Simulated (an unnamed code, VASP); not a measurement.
One calculation of Eu, two programs

```xyz
2
Lattice="4.5648 0.0000 0.0000 0.0000 4.5648 0.0000 0.0000 0.0000 4.5648" Properties=species:S:1:pos:R:3 pbc="T T T"
Eu    0.0000    0.0000    0.0000
Eu    2.2824    2.2824    2.2824
```

Alike in both runs: functional PBE; k mesh 14 × 14 × 14; occupations gaussian, width 0.1 eV; collinear spin; Hubbard terms Eu f U = 6.0 eV.

The unnamed code relaxed the structure, and its values are those at the end. VASP's run is a single point on that final structure, the one shown.

```csv
,VASP,unnamed code
version,VASP 6.6.1,unnamed code
potentials or method,"VASP PAW PBE potentials, release 64 (Eu)","scalar-relativistic, plane waves, PAW"
plane-wave cutoff (eV),600,420
valence electrons in the cell,34,34
```

```csv
,VASP,unnamed code,unnamed code less VASP
gap on the k mesh at the Fermi level (eV),none,none,-
pressure (GPa),0.3,0.0,-0.27
net moment per atom (μB),0.00,0.00,0.000
size of the moment on the site where the two differ most (μB),6.77,7.04,+0.270
```

Site moments also hang on the region over which each program counts them. The programs project onto different local orbitals, so the same U acts differently, and such runs can settle in different states. A gap of «none» marks a metal or a gap that the smearing closes. The unnamed code's warnings: filled band counts differ across k points, given moment on shells.

Spin-orbit coupling is off throughout.

Run times:

|  | unnamed code | VASP |
| --- | --- | --- |
| wall time | 52 s | not given |
| run on | 2 threads | 1 core |
| processor | Arm Neoverse V2 | Intel Xeon 8259CL |
| launch command | `dft run input.yaml --threads 2 --pin off --max-ram 5120MiB --backend cpu --events-out ev --progress --plain --runs-dir out` | `mpirun -np 1 vasp_std > vasp.out` |

Each run was timed once on a host shared with other jobs, which can slow it. The unnamed code's time covers its whole relaxation, of 4 steps. The unnamed code was a development build.
